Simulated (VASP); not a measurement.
Input of a VASP 6.6.1 run:

INCAR

```
SYSTEM = InSb
ALGO = Normal
EDIFF = 1E-6
ENCUT = 520
GGA = PS
ISIF = 2
ISMEAR = 0
LASPH = .TRUE.
LCHARG = .TRUE.
LELF = .TRUE.
LREAL = .FALSE.
LVHAR = .TRUE.
LWAVE = .FALSE.
NBANDS = 16
NELM = 80
PREC = Accurate
SIGMA = 0.15
```

KPOINTS

```
k-points
0
G
  12 12 12
  0 0 0
```

Contents of POSCAR:

```
InSb
1.0
    4.3787998000      0.0000000000      0.0000000000
    0.0000000000      4.3787998000      0.0000000000
    0.0000000000      0.0000000000      3.8076520000
In Sb
1 1
Direct
    0.0000000000      0.0000000000      0.0000000000
    0.5000000000      0.5000000000      0.5000000000
```

Potentials or basis: VASP PAW PBE potentials, release 64 (In_d, Sb).

Run with:

```sh
$ cat potpaw_PBE.64/In_d/POTCAR potpaw_PBE.64/Sb/POTCAR > POTCAR
$ mpirun -np 1 vasp_std > vasp.out
```

**Question.** Estimate the pressure.

**Answer.** -8.0 GPa.

**Question.** Predict the band gap on the k mesh.

**Answer.** Zero (bands 9 and 10 overlap by 2.72 eV).

Stress tensor (GPa, compression positive):
```
-7.54  0.00  0.00
 0.00 -7.54  0.00
 0.00  0.00 -8.86
```

Caveat: the cell differs from its parent crystal (strain +0.1500 x Voigt [1, 1, 0, 0, 0, 0]); the cell stands under tension; the PAW data sets were made with another functional, which shifts forces and pressure a little; spin-orbit coupling is left out, which moves the levels of the heavy elements.

Cost: the PBEsol single point behind this (2 atoms in its input) took 60 s on one MPI rank of Intel Xeon 6975P-C (Granite Rapids). The host was shared with other jobs.
